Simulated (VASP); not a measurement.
# TiGe4Mo (Cmmm) in VASP: single point with PBE

Aim: the single point of TiGe4Mo with PBE.

All numbers are computed with VASP 6.6.1; they aren't measurements. Logs are shortened: lines on timing, memory, paths and dates and some standing lists are left out, and cuts for length are marked.

**1. The cell of the first run**

It takes space group Cmmm (No. 65, orthorhombic). Conventional cell: a = 4.852 Å, b = 8.568 Å, c = 4.824 Å, α = 90.00°, β = 90.00°, γ = 90.00°. Ti (site symmetry mmm) has 10 Ge at 2.77 to 2.89 Å and 4 Mo at 3.42 Å within 3.7 Å. Within 3.6 Å of Ge (site symmetry m2m) lie 9 Ge at 2.74 to 3.42 Å and 2 Ti at 2.77 Å and 3 Mo at 2.79 to 2.91 Å. Ge (site symmetry m2m) has 2 Mo at 2.79 Å and 9 Ge at 2.79 to 3.42 Å and 3 Ti at 2.80 to 2.89 Å within 3.7 Å. Mo (site symmetry mmm) has 10 Ge at 2.79 to 2.91 Å and 4 Ti at 3.42 Å within 3.7 Å.

**2. Single point, PBE (16.71 Å³/atom)**

Contents of INCAR:

```
SYSTEM = TiGe4Mo
PREC     = Accurate       ! precision mode
ENCUT    = 520            ! plane-wave cutoff, eV
EDIFF    = 1E-6           ! SCF threshold, eV
ISMEAR   = 0              ! smearing method
SIGMA    = 0.1            ! smearing width, eV
LREAL    = .False.        ! projectors in reciprocal space
LASPH    = .True.         ! aspherical terms in the spheres
NELM     = 100            ! most SCF steps
ALGO     = Normal         ! electronic algorithm
ISIF     = 2              ! what is computed and relaxed
LWAVE    = .False.        ! write WAVECAR
LCHARG   = .False.        ! write CHGCAR
GGA      = PE             ! functional
NBANDS   = 50             ! bands
```

Contents of KPOINTS:

```
Automatic mesh
0
Gamma
  10 10 8
  0 0 0
```

Contents of POSCAR:

```
TiGe4Mo
1.0
    2.4259734315     -4.2839632102      0.0000000000
    2.4259734315      4.2839632102      0.0000000000
    0.0000000000      0.0000000000      4.8238819609
Ti Ge Mo
1 4 1
Direct
    0.5000000000      0.5000000000      0.5000000000
    0.6599098897      0.3400901103      0.0000000000
    0.1627082809      0.8372917191      0.5000000000
    0.3400901103      0.6599098897      0.0000000000
    0.8372917191      0.1627082809      0.5000000000
    0.0000000000      0.0000000000      0.0000000000
```

Potentials or basis: VASP PAW PBE potentials, release 64 (Ti_sv, Ge_d, Mo_sv).

The run is started by

```sh
> cat potpaw_PBE.64/Ti_sv/POTCAR potpaw_PBE.64/Ge_d/POTCAR potpaw_PBE.64/Mo_sv/POTCAR > POTCAR
> mpirun -np 1 vasp_std > vasp.out
```

OUTCAR:

```text
SYSTEM = TiGe4Mo
   PREC = Accurate
   ENCUT = 520
   EDIFF = 1E-6
   ISMEAR = 0
   LREAL = .False.
   LASPH = .True.
   NELM = 100
   ISIF = 2
   GGA = PE

 ion  position               nearest neighbor table
   1  0.500  0.500  0.500-   2 2.77   4 2.77   2 2.77   4 2.77   3 2.80   5 2.80   3 2.80   5 2.80
                             3 2.89   5 2.89
   2  0.660  0.340  0.000-   4 2.74   1 2.77   1 2.77   6 2.79   6 2.79   5 2.85   5 2.85   4 2.88
                             4 2.88   6 2.91
   3  0.163  0.837  0.500-   6 2.79   6 2.79   5 2.79   1 2.80   1 2.80   5 2.85   5 2.85   4 2.85
                             4 2.85   1 2.89
   4  0.340  0.660  0.000-   2 2.74   1 2.77   1 2.77   6 2.79   6 2.79   3 2.85   3 2.85   2 2.88
                             2 2.88   6 2.91
   5  0.837  0.163  0.500-   6 2.79   6 2.79   3 2.79   1 2.80   1 2.80   3 2.85   3 2.85   2 2.85
                             2 2.85   1 2.89
   6  0.000  0.000  0.000-   3 2.79   5 2.79   3 2.79   5 2.79   2 2.79   4 2.79   2 2.79   4 2.79
                             4 2.91   2 2.91

  LATTYP: Found a base centered orthorhombic cell.
 ALAT       =     4.8519468630
 B/A-ratio  =     1.7658739187
 C/A-ratio  =     0.9942157441

  Lattice vectors:

 A1 = (   2.4259734315,  -4.2839632102,   0.0000000000)
 A2 = (   2.4259734315,   4.2839632102,   0.0000000000)
 A3 = (   0.0000000000,   0.0000000000,   4.8238819609)

Analysis of symmetry for initial positions (statically):
=====================================================================
 Subroutine PRICEL returns:
 Original cell was already a primitive cell.

 Routine SETGRP: Setting up the symmetry group for a
 base centered orthorhombic supercell.

 Subroutine GETGRP returns: Found  8 space group operations
 (whereof  8 operations were pure point group operations)
 out of a pool of  8 trial point group operations.

The static configuration has the point symmetry D_2h.

Analysis of symmetry for dynamics (positions and initial velocities):
=====================================================================
 Subroutine PRICEL returns:
 Original cell was already a primitive cell.

 Routine SETGRP: Setting up the symmetry group for a
 base centered orthorhombic supercell.

 Subroutine GETGRP returns: Found  8 space group operations
 (whereof  8 operations were pure point group operations)
 out of a pool of  8 trial point group operations.

The dynamic configuration has the point symmetry D_2h.

 Subroutine INISYM returns: Found  8 space group operations
 (whereof  8 operations are pure point group operations),
 and found     1 'primitive' translations

[... 109 lines left out ...]
   ISYM   =      2    0-nonsym 1-usesym 2-fastsym
   POTIM  = 0.5000    time-step for ionic-motion
   TEBEG  =    0.0;   TEEND  =   0.0 temperature during run
   PSTRESS=    0.0 pullay stress
   NELECT =      82.0000    total number of electrons
   NUPDOWN=      -1.0000    fix difference up-down
   EMIN   =  10.00;   EMAX   =-10.00  energy-range for DOS
   EFERMI =   0.00;   METHOD = LEGACY
   ISMEAR =     0;   SIGMA  =   0.10  broadening in eV -4-tet -1-fermi 0-gaus
   EFERMI_NEDOS =   21; number of points for ismear=-14 and -15
   IALGO  =     38    algorithm
   IMIX   =      4    mixing-type and parameters
     AMIX     =   0.40;   BMIX     =  1.00
     AMIX_MAG =   1.60;   BMIX_MAG =  1.00
  volume/ion in A,a.u.               =      16.71       112.77
  Fermi-wavevector in a.u.,A,eV,Ry     =   1.530946  2.893069 31.889290  2.343797
  Thomas-Fermi vector in A             =   2.638359
   LORBIT       =      0    0 simple, 1 ext, 2 COOP (PROOUT), +10 PAW based schemes
   GGA     = PE    functional components
   LHFCALC =     F    Hartree Fock is set to
   AEXX    =    0.0000 exact exchange contribution
   IVDW    =     0    specifies the selected vdW correction
   LEPSILON=     F    determine dielectric tensor
   LRPA    =     F    only Hartree local field effects (RPA)
 non-spin polarized calculation
 Gauss-broadening in eV      SIGMA  =   0.10
  energy-cutoff  :      520.00
  volume of cell :      100.27
 maximum number of plane-waves:      2726
 NGX is ok and might be reduce to    40

 number of electron      81.9999946 magnetization

 Free energy of the ion-electron system (eV)
  ---------------------------------------------------
  ext. energy  EPLUGINS =         0.00000000
  ---------------------------------------------------
  free energy    TOTEN  =       -38.01795513 eV

  energy without entropy =      -38.00298727  energy(sigma->0) =      -38.01047120

 E-fermi :   8.3261     XC(G=0): -12.0667

 val. band max:        8.3213131760   @ k =   0.5000   0.4000   0.0000
 cond. band min:       8.3263079566   @ k =  -0.4000   0.3000   0.5000
 fundamental gap:      0.0049947806
 Fermi energy:         8.3260639338

 k-point     1 :       0.0000    0.0000    0.0000
  band No.  band energies     occupation
      1     -52.4372      2.00000
      2     -48.3603      2.00000
      3     -26.5419      2.00000
      4     -26.5175      2.00000
      5     -26.5137      2.00000
      6     -24.6928      2.00000
[... 1261 lines left out ...]
     49      12.0578      0.00000
     50      12.6478      0.00000

 [... further k-points ...]

------------------------ aborting loop because EDIFF is reached ----------------------------------------

  FORCE on cell =-STRESS in cart. coord.  units (eV):
  Direction    XX          YY          ZZ          XY          YZ          ZX
  --------------------------------------------------------------------------------------
  -------------------------------------------------------------------------------------
  Total       -4.1291518     -4.1529714     -4.1308744      0.0000000      0.0000000      0.0000000
  in kB      -65.9801027    -66.3607196    -66.0076285      0.0000000      0.0000000      0.0000000
  external PRESSURE =     -66.1161503 kB  Pullay stress =       0.0000000 kB

 VOLUME and BASIS-vectors are now :
 -----------------------------------------------------------------------------
  energy-cutoff  :      520.00
  volume of cell :      100.27
      direct lattice vectors                 reciprocal lattice vectors
     2.425973432 -4.283963210  0.000000000     0.206102834 -0.116714354  0.000000000
     2.425973432  4.283963210  0.000000000     0.206102834  0.116714354  0.000000000
     0.000000000  0.000000000  4.823881961     0.000000000  0.000000000  0.207301922

 POSITION                                       TOTAL-FORCE (eV/Angst)
 -----------------------------------------------------------------------------------
      2.42597      0.00000      2.41194         0.000000      0.000000     -0.000000
      2.42597     -1.37010      0.00000         0.000000     -0.001695      0.000000
      2.42597      2.88989      2.41194         0.000000     -0.005512      0.000000
      2.42597      1.37010      0.00000         0.000000      0.001695     -0.000000
      2.42597     -2.88989      2.41194         0.000000      0.005512     -0.000000
      0.00000      0.00000      0.00000         0.000000      0.000000     -0.000000
 -----------------------------------------------------------------------------------
    total drift:                                0.000000      0.000000      0.000000

  FREE ENERGIE OF THE ION-ELECTRON SYSTEM (eV)
  ---------------------------------------------------
  free  energy   TOTEN  =       -38.0179551271 eV

  energy  without entropy=      -38.0029872658  energy(sigma->0) =      -38.01047120
```

OSZICAR:

```text
N       E                     dE             d eps       ncg     rms          rms(c)
DAV:   1     0.101977411761E+04    0.10198E+04   -0.37465E+04 19460   0.429E+03
DAV:   2     0.155114811605E+03   -0.86466E+03   -0.83467E+03 15636   0.100E+03
DAV:   3    -0.205411935927E+02   -0.17566E+03   -0.17022E+03 16176   0.271E+02
DAV:   4    -0.399981927113E+02   -0.19457E+02   -0.18943E+02 22148   0.812E+01
DAV:   5    -0.410220962039E+02   -0.10239E+01   -0.10183E+01 20136   0.177E+01    0.163E+01
DAV:   6    -0.390648716184E+02    0.19572E+01   -0.24932E+01 24480   0.224E+01    0.836E+00
DAV:   7    -0.386557532030E+02    0.40912E+00   -0.12488E+01 19048   0.178E+01    0.571E+00
DAV:   8    -0.381132329010E+02    0.54252E+00   -0.16311E+00 20486   0.766E+00    0.297E+00
DAV:   9    -0.380282968404E+02    0.84936E-01   -0.50490E-01 19334   0.460E+00    0.113E+00
DAV:  10    -0.380177146813E+02    0.10582E-01   -0.84305E-02 20460   0.303E+00    0.333E-01
DAV:  11    -0.380178925315E+02   -0.17785E-03   -0.60565E-03 20364   0.101E+00    0.959E-02
DAV:  12    -0.380179527800E+02   -0.60249E-04   -0.78370E-04 20410   0.347E-01    0.402E-02
DAV:  13    -0.380179578234E+02   -0.50433E-05   -0.14632E-04 20628   0.315E-01    0.225E-02
DAV:  14    -0.380179553043E+02    0.25190E-05   -0.32964E-05 22070   0.921E-02    0.449E-03
DAV:  15    -0.380179551271E+02    0.17726E-06   -0.44677E-06 16456   0.248E-02
   1 F= -.38017955E+02 E0= -.38010471E+02  d E =-.149679E-01
```

It took 17 min on 1 thread of AMD EPYC (Zen 4), shared host; peak memory 0.69 GiB.

Results:

```yaml
Free_energy: -38.0180 eV
Pressure: -6.6 GPa
Largest_force: 0.006 eV/Å
Band_gap_on_the_k_mesh: zero (bands 41 and 42 overlap by 1.38 eV)
```

Forces on the atoms (eV/Å):
```
Ti   0.000  0.000  0.000
Ge   0.000 -0.002  0.000
Ge   0.000 -0.006  0.000
Ge   0.000  0.002  0.000
Ge   0.000  0.006  0.000
Mo   0.000  0.000  0.000
```

Caveat: the cell stands under tension.
